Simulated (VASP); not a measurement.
# Sc3ReBi (Pm-3m) in VASP: notebook, part 2 of 2

VASP 6.6.1. Earlier steps stand in the parts before.

## (4) Single point, r2SCAN

File POSCAR:

```
Sc3ReBi
1.0
    5.2255450219      0.0000000000      0.0000000000
    0.0000000000      5.2255450219      0.0000000000
    0.0000000000      0.0000000000      5.2255450219
Sc Re Bi
3 1 1
Direct
    0.0000000000      0.5000000000      0.5000000000
    0.5000000000      0.0000000000      0.5000000000
    0.5000000000      0.5000000000      0.0000000000
    0.0000000000      0.0000000000      0.0000000000
    0.5000000000      0.5000000000      0.5000000000
```

File INCAR.step1:

```
PREC = Accurate
ENCUT = 520
ISMEAR = 0
SIGMA = 0.1
LREAL = F
LASPH = T
NELM = 80
NBANDS = 36
GGA = PE
ALGO = Normal
EDIFF = 1E-4
LWAVE = T
LCHARG = F
```

File INCAR.step2:

```
PREC = Accurate
ENCUT = 520
EDIFF = 1E-6
ISMEAR = 0
SIGMA = 0.1
LREAL = F
LASPH = T
NELM = 80
ALGO = Normal
ISIF = 2
LWAVE = F
LCHARG = T
METAGGA = R2SCAN
LMIXTAU = T
LELF = T
LVHAR = T
NBANDS = 36
ISTART = 1
```

File KPOINTS:

```
Automatic mesh
0
Gamma
  8 8 8
```

Potentials or basis: VASP PAW PBE potentials, release 64 (Sc_sv, Re, Bi_d).

On the command line:

```
$ cat potpaw_PBE.64/Sc_sv/POTCAR potpaw_PBE.64/Re/POTCAR potpaw_PBE.64/Bi_d/POTCAR > POTCAR
$ cp INCAR.step1 INCAR
$ mpirun -np 1 vasp_std > vasp.out
$ cp INCAR.step2 INCAR
$ mpirun -np 1 vasp_std > vasp.out
```

OUTCAR:

```text
PREC = Accurate
   ENCUT = 520
   EDIFF = 1E-6
   ISMEAR = 0
   LREAL = F
   LASPH = T
   NELM = 80
   ISIF = 2
   METAGGA = R2SCAN
   ISTART = 1

 ion  position               nearest neighbor table
   1  0.000  0.500  0.500-   5 2.61   5 2.61
   2  0.500  0.000  0.500-   5 2.61   5 2.61
   3  0.500  0.500  0.000-   5 2.61   5 2.61
   4  0.000  0.000  0.000-
   5  0.500  0.500  0.500-   1 2.61   2 2.61   3 2.61   3 2.61   2 2.61   1 2.61

  LATTYP: Found a simple cubic cell.
 ALAT       =     5.2255450219

  Lattice vectors:

 A1 = (   5.2255450219,   0.0000000000,   0.0000000000)
 A2 = (   0.0000000000,   5.2255450219,   0.0000000000)
 A3 = (   0.0000000000,   0.0000000000,   5.2255450219)

Analysis of symmetry for initial positions (statically):
=====================================================================
 Subroutine PRICEL returns:
 Original cell was already a primitive cell.

 Routine SETGRP: Setting up the symmetry group for a
 simple cubic supercell.

 Subroutine GETGRP returns: Found 48 space group operations
 (whereof 48 operations were pure point group operations)
 out of a pool of 48 trial point group operations.

The static configuration has the point symmetry O_h .

Analysis of symmetry for dynamics (positions and initial velocities):
=====================================================================
 Subroutine PRICEL returns:
 Original cell was already a primitive cell.

 Routine SETGRP: Setting up the symmetry group for a
 simple cubic supercell.

 Subroutine GETGRP returns: Found 48 space group operations
 (whereof 48 operations were pure point group operations)
 out of a pool of 48 trial point group operations.

The dynamic configuration has the point symmetry O_h .

 Subroutine INISYM returns: Found 48 space group operations
 (whereof 48 operations are pure point group operations),
 and found     1 'primitive' translations

----------------------------------------------------------------------------------------

                                     Primitive cell

  volume of cell :     142.6904

  direct lattice vectors                    reciprocal lattice vectors
     5.225545022  0.000000000  0.000000000     0.191367598  0.000000000  0.000000000
     0.000000000  5.225545022  0.000000000     0.000000000  0.191367598  0.000000000
     0.000000000  0.000000000  5.225545022     0.000000000  0.000000000  0.191367598

  length of vectors
     5.225545022  5.225545022  5.225545022     0.191367598  0.191367598  0.191367598

  position of ions in fractional coordinates (direct lattice)
     0.000000000  0.500000000  0.500000000
     0.500000000  0.000000000  0.500000000
     0.500000000  0.500000000  0.000000000
     0.000000000  0.000000000  0.000000000
     0.500000000  0.500000000  0.500000000

  ion indices of the primitive-cell ions
   primitive index   ion index
                 1           1
                 2           2
                 3           3
                 4           4
                 5           5

[... 21 lines left out ...]
 Subroutine IBZKPT returns following result:
 ===========================================

 Found     35 irreducible k-points:

 Following reciprocal coordinates:
            Coordinates               Weight
  0.000000  0.000000  0.000000      1.000000
  0.125000  0.000000  0.000000      6.000000
  0.250000  0.000000  0.000000      6.000000
  0.375000  0.000000  0.000000      6.000000
  0.500000  0.000000  0.000000      3.000000
  0.125000  0.125000  0.000000     12.000000
[... 16 lines left out ...]
  0.375000  0.375000  0.125000     24.000000
  0.500000  0.375000  0.125000     24.000000
 [... further k-points ...]
   k-points           NKPTS =     35   k-points in BZ     NKDIM =     35   number of bands    NBANDS=     36
   number of dos      NEDOS =    301   number of ions     NIONS =      5
   total plane-waves  NPLWV =  64000
   dimension x,y,z NGX =    40 NGY =   40 NGZ =   40
   dimension x,y,z NGXF=    80 NGYF=   80 NGZF=   80
   ions per type =               3   1   1
   NGX,Y,Z   is equivalent  to a cutoff of  12.73, 12.73, 12.73 a.u.
   NGXF,Y,Z  is equivalent  to a cutoff of  25.45, 25.45, 25.45 a.u.
 SYSTEM =  unknown system
   PREC   = accura    normal or accurate (medium, high low for compatibility)
   ISTART =      1    job   : 0-new  1-cont  2-samecut
   ICHARG =      0    charge: 1-file 2-atom 10-const
   ISPIN  =      1    spin polarized calculation?
   LNONCOLLINEAR =      F non collinear calculations
   LSORBIT =      F    spin-orbit coupling
   LASPH  =      T    aspherical Exc in radial PAW
   ENCUT  =  520.0 eV  38.22 Ry    6.18 a.u.   9.72  9.72  9.72*2*pi/ulx,y,z
   NELM   =     80;   NELMIN=  2; NELMDL=  0     # of ELM steps
   EDIFF  = 0.1E-05   stopping-criterion for ELM
   LREAL  =      F    real-space projection
   EDIFFG = 0.1E-04   stopping-criterion for IOM
   NSW    =      0    number of steps for IOM
   IBRION =     -1    ionic relax: 0-MD 1-quasi-New 2-CG
   NFREE  =      0    steps in history (QN), initial steepest desc. (CG)
   ISIF   =      2    stress and relaxation
   ISYM   =      2    0-nonsym 1-usesym 2-fastsym
   POTIM  = 0.5000    time-step for ionic-motion
   TEBEG  =    0.0;   TEEND  =   0.0 temperature during run
   PSTRESS=    0.0 pullay stress
   NELECT =      55.0000    total number of electrons
   NUPDOWN=      -1.0000    fix difference up-down
   EMIN   =  10.00;   EMAX   =-10.00  energy-range for DOS
   EFERMI =   0.00;   METHOD = LEGACY
   ISMEAR =     0;   SIGMA  =   0.10  broadening in eV -4-tet -1-fermi 0-gaus
   EFERMI_NEDOS =   21; number of points for ismear=-14 and -15
   IALGO  =     38    algorithm
   IMIX   =      4    mixing-type and parameters
     AMIX     =   0.40;   BMIX     =  1.00
     AMIX_MAG =   1.60;   BMIX_MAG =  1.00
  volume/ion in A,a.u.               =      28.54       192.58
  Fermi-wavevector in a.u.,A,eV,Ry     =   1.191418  2.251453 19.313153  1.419477
  Thomas-Fermi vector in A             =   2.327480
   LORBIT       =      0    0 simple, 1 ext, 2 COOP (PROOUT), +10 PAW based schemes
   METAGGA = R2SCAN    functional components
   LHFCALC =     F    Hartree Fock is set to
   AEXX    =    0.0000 exact exchange contribution
   IVDW    =     0    specifies the selected vdW correction
   LEPSILON=     F    determine dielectric tensor
   LRPA    =     F    only Hartree local field effects (RPA)
 non-spin polarized calculation
 Gauss-broadening in eV      SIGMA  =   0.10
  energy-cutoff  :      520.00
  volume of cell :      142.69
 maximum number of plane-waves:      3887
 NGX is ok and might be reduce to    40

 number of electron      54.9999979 magnetization

 Free energy of the ion-electron system (eV)
  ---------------------------------------------------
  ext. energy  EPLUGINS =         0.00000000
  ---------------------------------------------------
  free energy    TOTEN  =      -138.32640153 eV

  energy without entropy =     -138.28678220  energy(sigma->0) =     -138.30659186

 E-fermi :   3.6240     XC(G=0): -10.3508

 val. band max:        3.6134301165   @ k =   0.2500   0.2500   0.2500
 cond. band min:       3.6248987773   @ k =   0.3750   0.1250   0.1250
 fundamental gap:      0.0114686608
 Fermi energy:         3.6239860378

 k-point     1 :       0.0000    0.0000    0.0000
  band No.  band energies     occupation
      1     -48.5558      2.00000
      2     -48.5425      2.00000
      3     -48.5424      2.00000
      4     -26.3404      2.00000
      5     -26.3404      2.00000
      6     -26.3404      2.00000
[... 925 lines left out ...]
     35       5.3892      0.00000
     36       5.8665      0.00000

 [... further k-points ...]

------------------------ aborting loop because EDIFF is reached ----------------------------------------

  FORCE on cell =-STRESS in cart. coord.  units (eV):
  Direction    XX          YY          ZZ          XY          YZ          ZX
  --------------------------------------------------------------------------------------
  -------------------------------------------------------------------------------------
  Total        0.1621369      0.1621369      0.1621369      0.0000000      0.0000000     -0.0000000
  in kB        1.8205295      1.8205295      1.8205295      0.0000000      0.0000000     -0.0000000
  external PRESSURE =       1.8205295 kB  Pullay stress =       0.0000000 kB

 VOLUME and BASIS-vectors are now :
 -----------------------------------------------------------------------------
  energy-cutoff  :      520.00
  volume of cell :      142.69
      direct lattice vectors                 reciprocal lattice vectors
     5.225545022  0.000000000  0.000000000     0.191367598  0.000000000  0.000000000
     0.000000000  5.225545022  0.000000000     0.000000000  0.191367598  0.000000000
     0.000000000  0.000000000  5.225545022     0.000000000  0.000000000  0.191367598

 POSITION                                       TOTAL-FORCE (eV/Angst)
 -----------------------------------------------------------------------------------
      0.00000      2.61277      2.61277         0.000000      0.000000      0.000000
      2.61277      0.00000      2.61277         0.000000      0.000000      0.000000
      2.61277      2.61277      0.00000         0.000000      0.000000      0.000000
      0.00000      0.00000      0.00000         0.000000      0.000000      0.000000
      2.61277      2.61277      2.61277         0.000000      0.000000      0.000000
 -----------------------------------------------------------------------------------
    total drift:                               -0.000000      0.000000     -0.000000

  FREE ENERGIE OF THE ION-ELECTRON SYSTEM (eV)
  ---------------------------------------------------
  free  energy   TOTEN  =      -138.3264015309 eV

  energy  without entropy=     -138.2867821989  energy(sigma->0) =     -138.30659186
```

Wall time 15 min (1 thread of Intel Xeon Platinum 8259CL at 2.50GHz (Skylake/Cascade Lake), shared host); peak memory 0.38 GiB.

What came out:

```yaml
Free_energy: -138.3264 eV
Pressure: 0.2 GPa
Band_gap_on_the_k_mesh: zero (an odd number of electrons rules out a gap without spin polarisation)
```

Caveat: the PAW data sets were made with another functional, which shifts forces and pressure a little; spin-orbit coupling is left out, which moves the levels of the heavy elements.

## (5) The runs side by side

```tsv
task	cell	k mesh	cutoff (eV)	gap on the mesh (eV)	pressure (GPa)	relaxed volume (Å³/atom)
relaxation of cell and atoms	relaxed from a = 5.226 Å, 5 atoms	8 × 8 × 8	600	none	0.0	28.65
relaxation of cell and atoms	relaxed from a = 4.605 Å, 5 atoms	4 × 4 × 4	600	none	0.1	28.59
single point	a = 5.226 Å, 5 atoms	8 × 8 × 8	520	none	0.2	-
```

Alike in all rows: level r2SCAN; potentials or basis VASP PAW PBE potentials, release 64 (Sc_sv, Re, Bi_d); no spin polarisation; smearing gaussian 0.1 eV.

Caveats: the PAW data sets were made with another functional, which shifts forces and pressure a little; spin-orbit coupling is left out, which moves the levels of the heavy elements; the volume moved by over 15 % at a fixed basis, so the end points are rough (at least some runs).

Total energies depend on the potentials used, so only differences within one code and one set of settings carry meaning.

The gap in the log of VASP goes by the Fermi energy; the results here count the filled bands.